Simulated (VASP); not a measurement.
A run of VASP 6.6.1 is set up as follows.

Contents of INCAR:

```
PREC = Accurate
ENCUT = 520
EDIFF = 1E-6
ISMEAR = 0
SIGMA = 0.02
LREAL = False
LASPH = True
NELM = 80
ALGO = Normal
ISIF = 2
LWAVE = False
LCHARG = True
GGA = PE
IVDW = 12
LELF = True
LVHAR = True
NBANDS = 35
```

KPOINTS

```
Automatic mesh
0
Gamma
  15 15 4
```

File POSCAR:

```
WSe2
1.0
    3.2790431314      0.0000000000      0.0000000000
   -1.6395215657      2.8397346519      0.0000000000
    0.0000000000      0.0000000000     12.7862270300
W Se
2 4
Direct
    0.3333333333      0.6666666667      0.2500000000
    0.6666666667      0.3333333333      0.7500000000
    0.3333333333      0.6666666667      0.6182676703
    0.6666666667      0.3333333333      0.1182676703
    0.3333333333      0.6666666667      0.8817323297
    0.6666666667      0.3333333333      0.3817323297
```

Potentials or basis: VASP PAW PBE potentials, release 64 (W_sv, Se).

Launch:

```bash
$ cat potpaw_PBE.64/W_sv/POTCAR potpaw_PBE.64/Se/POTCAR > POTCAR
$ mpirun -np 1 vasp_std > vasp.out
```

Question: Predict the band gap on the k mesh.

Answer: 0.91 eV (least direct gap 1.56 eV).

Question: Predict the dispersion energy per atom.

Answer: -0.476 eV.

Question: What does it give for the pressure?

Answer: 0.3 GPa.

Question: What does it give for the largest force?

Answer: 0.047 eV/Å.

Forces in eV/Å, atoms in the order of the input:
```
W    0.000  0.000  0.000
W    0.000  0.000  0.000
Se   0.000  0.000 -0.047
Se   0.000  0.000 -0.047
Se   0.000  0.000  0.047
Se   0.000  0.000  0.047
```

Caveat: spin-orbit coupling is left out, which moves the levels of the heavy elements.

**Measured values to compare with.**

“Time-resolved XUV ARPES with tunable 24–33 eV laser pulses at 30 meV resolution”, 2019, pmc:6684652 reports, for a bulk crystal of WSe2: band gap 1.3 eV (indirect).

Against the measured gap of WSe2, 1.3 eV (indirect; “Time-resolved XUV ARPES with tunable 24–33 eV laser pulses at 30 meV resolution”, 2019, pmc:6684652), the calculated 0.91 eV is off by -0.39 eV. Spin-orbit coupling on Se, W is left out. The value is that of PBE+D3(BJ) on a finite k mesh, which can miss the band edges, without temperature or zero-point motion. Semilocal functionals fall short of measured gaps as a rule.

Timing: the PBE+D3(BJ) single point behind this (6 atoms in its input) took 3.9 min of wall time on one MPI rank of Intel Xeon Platinum 8259CL (Skylake/Cascade Lake). The host was shared, so the time is rough.
